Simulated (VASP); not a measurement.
# WCl3F2 (P4mm) in VASP: notebook

WCl3F2 is run at these levels: PBE; tasks: single point, relaxation of cell and atoms.

Everything below comes from runs of VASP 6.6.1. Logs are shortened: lines on timing, memory, paths and dates and some standing lists are left out, and cuts for length are marked.

## (1) The cell of the first run

The structure is tetragonal, space group P4mm (No. 99). Conventional cell: a = 3.456 Å, b = 3.456 Å, c = 10.104 Å, α = 90.00°, β = 90.00°, γ = 90.00°. Within 2.8 Å of W (site symmetry 4mm) lie 5 F at 1.93 to 2.70 Å and 5 Cl at 2.22 to 2.71 Å. Within 4.5 Å of Cl (site symmetry 4mm) lie 9 Cl at 3.46 to 3.84 Å and 5 F at 3.93 to 3.95 Å. Cl (site symmetry 4mm) has 5 F at 2.32 to 2.56 Å and 4 W at 2.71 Å within 3.1 Å. Within 2.9 Å of Cl (site symmetry 4mm) lie 1 W at 2.22 Å and 4 F at 2.67 Å. Within 3.1 Å of F (site symmetry 4mm) lie 5 Cl at 2.32 to 2.67 Å and 4 W at 2.70 Å. F (site symmetry 4mm) has 1 W at 1.93 Å and 4 Cl at 2.56 Å within 2.6 Å.

The cell was generated, and may not be a known phase.

## (2) Single point, PBE

The input, INCAR:

```
PREC = Accurate
ENCUT = 600
EDIFF = 1E-6
ISMEAR = 0
SIGMA = 0.15
LREAL = False
LASPH = True
NELM = 120
ALGO = Normal
ISIF = 2
LWAVE = False
LCHARG = False
GGA = PE
NBANDS = 34
GGA_COMPAT = False
```

The input, KPOINTS:

```
Automatic mesh
0
Gamma
  3 3 2
```

The input, POSCAR:

```
WCl3F2
1.0
    3.4560939440      0.0000000000      0.0000000000
    0.0000000000      3.4560939440      0.0000000000
    0.0000000000      0.0000000000     10.1040206922
W Cl F
1 3 2
Direct
    0.5000000000      0.5000000000      0.1717742934
    0.0000000000      0.0000000000      0.6672843335
    0.0000000000      0.0000000000      0.2876145505
    0.5000000000      0.5000000000      0.9522491101
    0.0000000000      0.0000000000      1.0581493456
    0.5000000000      0.5000000000      0.3629283769
```

Potentials or basis: VASP PAW PBE potentials, release 64 (W_sv, Cl, F).

Command:

```bash
$ cat potpaw_PBE.64/W_sv/POTCAR potpaw_PBE.64/Cl/POTCAR potpaw_PBE.64/F/POTCAR > POTCAR
$ mpirun -np 1 vasp_std > vasp.out
```

OUTCAR:

```text
PREC = Accurate
   ENCUT = 600
   EDIFF = 1E-6
   ISMEAR = 0
   LREAL = False
   LASPH = True
   NELM = 120
   ISIF = 2
   GGA = PE

 ion  position               nearest neighbor table
   1  0.500  0.500  0.172-   6 1.93   4 2.22   3 2.71   3 2.71   3 2.71   3 2.71
   2  0.000  0.000  0.667-
   3  0.000  0.000  0.288-   1 2.71   1 2.71   1 2.71   1 2.71
   4  0.500  0.500  0.952-   1 2.22
   5  0.000  0.000  0.058-
   6  0.500  0.500  0.363-   1 1.93

  LATTYP: Found a simple tetragonal cell.
 ALAT       =     3.4560939440
 C/A-ratio  =     2.9235376283

  Lattice vectors:

 A1 = (   3.4560939440,   0.0000000000,   0.0000000000)
 A2 = (   0.0000000000,   3.4560939440,   0.0000000000)
 A3 = (   0.0000000000,   0.0000000000,  10.1040206922)

Analysis of symmetry for initial positions (statically):
=====================================================================
 Subroutine PRICEL returns:
 Original cell was already a primitive cell.

 Routine SETGRP: Setting up the symmetry group for a
 simple tetragonal supercell.

 Subroutine GETGRP returns: Found  8 space group operations
 (whereof  8 operations were pure point group operations)
 out of a pool of 16 trial point group operations.

The static configuration has the point symmetry C_4v.

Analysis of symmetry for dynamics (positions and initial velocities):
=====================================================================
 Subroutine PRICEL returns:
 Original cell was already a primitive cell.

 Routine SETGRP: Setting up the symmetry group for a
 simple tetragonal supercell.

 Subroutine GETGRP returns: Found  8 space group operations
 (whereof  8 operations were pure point group operations)
 out of a pool of 16 trial point group operations.

The dynamic configuration has the point symmetry C_4v.

 Subroutine INISYM returns: Found  8 space group operations
 (whereof  8 operations are pure point group operations),
 and found     1 'primitive' translations

----------------------------------------------------------------------------------------

                                     Primitive cell

  volume of cell :     120.6883

  direct lattice vectors                    reciprocal lattice vectors
     3.456093944  0.000000000  0.000000000     0.289343987  0.000000000  0.000000000
     0.000000000  3.456093944  0.000000000     0.000000000  0.289343987  0.000000000
     0.000000000  0.000000000 10.104020692     0.000000000  0.000000000  0.098970502

  length of vectors
     3.456093944  3.456093944 10.104020692     0.289343987  0.289343987  0.098970502

  position of ions in fractional coordinates (direct lattice)
     0.500000000  0.500000000  0.171774293
     0.000000000  0.000000000  0.667284333
     0.000000000  0.000000000  0.287614551
     0.500000000  0.500000000  0.952249110
     0.000000000  0.000000000  0.058149346
     0.500000000  0.500000000  0.362928377

  ion indices of the primitive-cell ions
   primitive index   ion index
                 1           1
                 2           2
                 3           3
                 4           4
                 5           5
                 6           6

----------------------------------------------------------------------------------------

 KPOINTS: Automatic mesh

Automatic generation of k-mesh.
 Grid dimensions read from file:
 generate k-points for:    3    3    2

 Generating k-lattice:

  Cartesian coordinates                     Fractional coordinates (reciprocal lattice)
     0.096447996  0.000000000  0.000000000     0.333333333  0.000000000  0.000000000
     0.000000000  0.096447996  0.000000000     0.000000000  0.333333333  0.000000000
     0.000000000  0.000000000  0.049485251     0.000000000  0.000000000  0.500000000

  Length of vectors
     0.096447996  0.096447996  0.049485251

  Shift w.r.t. Gamma in fractional coordinates (k-lattice)
     0.000000000  0.000000000  0.000000000

 Subroutine IBZKPT returns following result:
 ===========================================

 Found      6 irreducible k-points:

 Following reciprocal coordinates:
            Coordinates               Weight
  0.000000  0.000000  0.000000      1.000000
  0.333333  0.000000  0.000000      4.000000
  0.333333  0.333333  0.000000      4.000000
  0.000000  0.000000  0.500000      1.000000
  0.333333  0.000000  0.500000      4.000000
  0.333333  0.333333  0.500000      4.000000
   k-points           NKPTS =      6   k-points in BZ     NKDIM =      6   number of bands    NBANDS=     34
   number of dos      NEDOS =    301   number of ions     NIONS =      6
   total plane-waves  NPLWV =  65856
   dimension x,y,z NGX =    28 NGY =   28 NGZ =   84
   dimension x,y,z NGXF=    56 NGYF=   56 NGZF=  168
   ions per type =               1   3   2
   NGX,Y,Z   is equivalent  to a cutoff of  13.47, 13.47, 13.82 a.u.
   NGXF,Y,Z  is equivalent  to a cutoff of  26.94, 26.94, 27.64 a.u.
 SYSTEM =  unknown system
   PREC   = accura    normal or accurate (medium, high low for compatibility)
   ISTART =      0    job   : 0-new  1-cont  2-samecut
   ICHARG =      2    charge: 1-file 2-atom 10-const
   ISPIN  =      1    spin polarized calculation?
   LNONCOLLINEAR =      F non collinear calculations
   LSORBIT =      F    spin-orbit coupling
   LASPH  =      T    aspherical Exc in radial PAW
   ENCUT  =  600.0 eV  44.10 Ry    6.64 a.u.   6.90  6.90 20.18*2*pi/ulx,y,z
   NELM   =    120;   NELMIN=  2; NELMDL= -5     # of ELM steps
   EDIFF  = 0.1E-05   stopping-criterion for ELM
   LREAL  =      F    real-space projection
   EDIFFG = 0.1E-04   stopping-criterion for IOM
   NSW    =      0    number of steps for IOM
   IBRION =     -1    ionic relax: 0-MD 1-quasi-New 2-CG
   NFREE  =      0    steps in history (QN), initial steepest desc. (CG)
   ISIF   =      2    stress and relaxation
   ISYM   =      2    0-nonsym 1-usesym 2-fastsym
   POTIM  = 0.5000    time-step for ionic-motion
   TEBEG  =    0.0;   TEEND  =   0.0 temperature during run
   PSTRESS=    0.0 pullay stress
   NELECT =      49.0000    total number of electrons
   NUPDOWN=      -1.0000    fix difference up-down
   EMIN   =  10.00;   EMAX   =-10.00  energy-range for DOS
   EFERMI =   0.00;   METHOD = LEGACY
   ISMEAR =     0;   SIGMA  =   0.15  broadening in eV -4-tet -1-fermi 0-gaus
   EFERMI_NEDOS =   21; number of points for ismear=-14 and -15
   IALGO  =     38    algorithm
   IMIX   =      4    mixing-type and parameters
     AMIX     =   0.40;   BMIX     =  1.00
     AMIX_MAG =   1.60;   BMIX_MAG =  1.00
  volume/ion in A,a.u.               =      20.11       135.74
  Fermi-wavevector in a.u.,A,eV,Ry     =   1.212230  2.290783 19.993788  1.469502
  Thomas-Fermi vector in A             =   2.347721
   LORBIT       =      0    0 simple, 1 ext, 2 COOP (PROOUT), +10 PAW based schemes
   GGA     = PE    functional components
   LHFCALC =     F    Hartree Fock is set to
   AEXX    =    0.0000 exact exchange contribution
   IVDW    =     0    specifies the selected vdW correction
   LEPSILON=     F    determine dielectric tensor
   LRPA    =     F    only Hartree local field effects (RPA)
 non-spin polarized calculation
 Gauss-broadening in eV      SIGMA  =   0.15
  energy-cutoff  :      600.00
  volume of cell :      120.69
 maximum number of plane-waves:      4042
 NGX is ok and might be reduce to    28

 number of electron      48.9999985 magnetization

 Free energy of the ion-electron system (eV)
  ---------------------------------------------------
  ext. energy  EPLUGINS =         0.00000000
  ---------------------------------------------------
  free energy    TOTEN  =       -23.99607307 eV

  energy without entropy =      -23.91239894  energy(sigma->0) =      -23.95423600

 E-fermi :   1.7897     XC(G=0):  -8.9891

 val. band max:        1.7222274898   @ k =   0.0000   0.0000   0.0000
 cond. band min:       1.7903205216   @ k =   0.3333   0.3333   0.0000
 fundamental gap:      0.0680930317
 Fermi energy:         1.7896655114

 k-point     1 :       0.0000    0.0000    0.0000
  band No.  band energies     occupation
      1     -74.3047      2.00000
      2     -38.8047      2.00000
      3     -38.1980      2.00000
      4     -38.1980      2.00000
      5     -22.1187      2.00000
      6     -20.9333      2.00000
[... 26 lines left out ...]
     33      10.5602      0.00000
     34      11.2787      0.00000

 k-point     2 :       0.3333    0.0000    0.0000
  band No.  band energies     occupation
      1     -74.3032      2.00000
      2     -38.7987      2.00000
      3     -38.2573      2.00000
      4     -38.1927      2.00000
      5     -22.0420      2.00000
      6     -20.8530      2.00000
[... 26 lines left out ...]
     33      11.3182      0.00000
     34      11.8716      0.00000

 k-point     3 :       0.3333    0.3333    0.0000
  band No.  band energies     occupation
      1     -74.3016      2.00000
      2     -38.7932      2.00000
      3     -38.2505      2.00000
      4     -38.2488      2.00000
      5     -21.9950      2.00000
      6     -20.8174      2.00000
[... 26 lines left out ...]
     33      11.3654      0.00000
     34      11.7227      0.00000

 k-point     4 :       0.0000    0.0000    0.5000
  band No.  band energies     occupation
      1     -74.3047      2.00000
      2     -38.8047      2.00000
      3     -38.1980      2.00000
      4     -38.1980      2.00000
      5     -22.1187      2.00000
      6     -20.9334      2.00000
[... 26 lines left out ...]
     33      10.4991      0.00000
     34      11.3230      0.00000

 k-point     5 :       0.3333    0.0000    0.5000
  band No.  band energies     occupation
      1     -74.3032      2.00000
      2     -38.7987      2.00000
      3     -38.2573      2.00000
      4     -38.1927      2.00000
      5     -22.0419      2.00000
      6     -20.8530      2.00000
[... 26 lines left out ...]
     33      11.1603      0.00000
     34      11.9525      0.00000

 k-point     6 :       0.3333    0.3333    0.5000
  band No.  band energies     occupation
      1     -74.3016      2.00000
      2     -38.7932      2.00000
      3     -38.2505      2.00000
      4     -38.2488      2.00000
      5     -21.9950      2.00000
      6     -20.8174      2.00000
[... 26 lines left out ...]
     33      11.3417      0.00000
     34      11.9197      0.00000

------------------------ aborting loop because EDIFF is reached ----------------------------------------

  FORCE on cell =-STRESS in cart. coord.  units (eV):
  Direction    XX          YY          ZZ          XY          YZ          ZX
  --------------------------------------------------------------------------------------
  -------------------------------------------------------------------------------------
  Total       -0.1420520     -0.1420520      0.1457161      0.0000000      0.0000000      0.0000000
  in kB       -1.8857871     -1.8857871      1.9344291      0.0000000      0.0000000      0.0000000
  external PRESSURE =      -0.6123817 kB  Pullay stress =       0.0000000 kB

 VOLUME and BASIS-vectors are now :
 -----------------------------------------------------------------------------
  energy-cutoff  :      600.00
  volume of cell :      120.69
      direct lattice vectors                 reciprocal lattice vectors
     3.456093944  0.000000000  0.000000000     0.289343987  0.000000000  0.000000000
     0.000000000  3.456093944  0.000000000     0.000000000  0.289343987  0.000000000
     0.000000000  0.000000000 10.104020692     0.000000000  0.000000000  0.098970502

 POSITION                                       TOTAL-FORCE (eV/Angst)
 -----------------------------------------------------------------------------------
      1.72805      1.72805      1.73561         0.000000      0.000000     -0.305402
      0.00000      0.00000      6.74225        -0.000000      0.000000      0.000124
      0.00000      0.00000      2.90606        -0.000000      0.000000     -0.039319
      1.72805      1.72805      9.62154        -0.000000      0.000000      0.004596
      0.00000      0.00000      0.58754        -0.000000      0.000000      0.071384
      1.72805      1.72805      3.66704        -0.000000     -0.000000      0.268617
 -----------------------------------------------------------------------------------
    total drift:                                0.000000      0.000000     -0.001332

  FREE ENERGIE OF THE ION-ELECTRON SYSTEM (eV)
  ---------------------------------------------------
  free  energy   TOTEN  =       -23.9960730670 eV

  energy  without entropy=      -23.9123989373  energy(sigma->0) =      -23.95423600
```

Wall time 58 s (1 thread of Intel Xeon (Emerald Rapids), shared host); peak memory 0.25 GiB.

Results:

```yaml
Free_energy: -23.9961 eV
Pressure: -0.1 GPa
Largest_force: 0.305 eV/Å
Band_gap_on_the_k_mesh: zero (an odd number of electrons rules out a gap without spin polarisation)
```

Forces on the atoms (eV/Å):
```
W    0.000  0.000 -0.305
Cl   0.000  0.000  0.000
Cl   0.000  0.000 -0.039
Cl   0.000  0.000  0.005
F    0.000  0.000  0.071
F    0.000  0.000  0.269
```

Levels at points of the mesh, in eV from the Fermi level:
| k point | band 21 | band 22 | band 23 | band 24 | band 25 | band 26 | band 27 | band 28 |
| --- | --- | --- | --- | --- | --- | --- | --- | --- |
| (0.00, 0.00, 0.00) | -1.61 | -1.61 | -0.96 | -0.34 | -0.07 | -0.07 | 0.26 | 1.09 |
| (0.00, 0.00, 0.50) | -1.61 | -1.61 | -1.03 | -0.34 | -0.07 | -0.07 | 0.25 | 1.09 |

Caveat: the k points lie up to 0.61 Å⁻¹ apart, too coarse for converged energies and pressures of a metal; spin-orbit coupling is left out, which moves the levels of the heavy elements; this functional lacks dispersion, which binds layers or chains, so the pressure and a relaxed spacing across them are unreliable; an odd number of electrons without spin polarisation forces a metal; a magnetic or distorted state may lie lower.

[end of part 1 of 2]

The gap in the log of VASP goes by the Fermi energy; the results here count the filled bands.